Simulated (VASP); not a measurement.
## Si2N: single point with PBE

The system is Si2N.

```xyz
6
Lattice="4.2149 0.0000 0.0000 0.0000 4.2149 0.0000 0.0000 0.0000 2.5690" Properties=species:S:1:pos:R:3 pbc="T T T"
Si    1.2447    1.2447    0.0000
Si    2.9702    2.9702    0.0000
Si    3.3521    0.8628    1.2845
Si    0.8628    3.3521    1.2845
N     0.0000    0.0000    0.0000
N     2.1075    2.1075    1.2845
```

```json
{
  "Program": "VASP 6.6.1",
  "Task": "single point",
  "Functional": "PBE",
  "Potentials or basis": "VASP PAW PBE potentials, release 64 (Si, N)",
  "Cutoff": "520 eV",
  "k mesh": "4 × 4 × 8",
  "Occupations": "gaussian, width 0.1 eV",
  "Spin": "no spin polarisation",
  "Dipole correction": "no",
  "Further INCAR settings": "ALGO = Normal; EDIFF = 1e-06; NBANDS = 22"
}
```

```
Pressure               : 136.2 GPa
Largest force          : 1.795 eV/Å
Band gap on the k mesh : zero (bands 13 and 14 overlap by 5.95 eV)
```

Forces in eV/Å, atoms in the order of the input:
```
Si  -1.269 -1.269  0.000
Si   1.269  1.269  0.000
Si  -1.269  1.269  0.000
Si   1.269 -1.269  0.000
N    0.000  0.000  0.000
N    0.000  0.000  0.000
```

Stress tensor (GPa, compression positive):
```
156.21   0.00   0.00
  0.00 156.21   0.00
  0.00   0.00  96.11
```

Levels at points of the mesh, in eV from the Fermi level:
```
           k point  band 11  band 12  band 13  band 14  band 15  band 16
(0.00, 0.00, 0.00)    -3.04     0.77     2.74     2.74     3.54     4.39
(0.50, 0.00, 0.00)    -0.93    -0.93     0.20     0.20     2.31     2.31
(0.50, 0.50, 0.00)    -2.56    -2.56    -0.17    -0.17     2.42     2.42
(0.00, 0.00, 0.50)    -3.49    -3.49    -3.21    -3.21    -0.99    -0.99
(0.50, 0.00, 0.50)    -3.48    -3.48    -1.01    -1.01     2.95     2.95
(0.50, 0.50, 0.50)    -3.08    -3.08     0.07     0.07     2.72     2.72
```

Run time: 31 s on 1 thread of Intel(R) Xeon(R) Platinum 8259CL CPU @ 2.50GHz (Skylake/Cascade Lake), with other jobs on the host, peak memory 0.15 GiB.

Caveat: the k points lie up to 0.37 Å⁻¹ apart, too coarse for converged energies and pressures of a metal; forces of over 1 eV/Å act on the atoms, so gaps and moduli don't describe the material at rest.
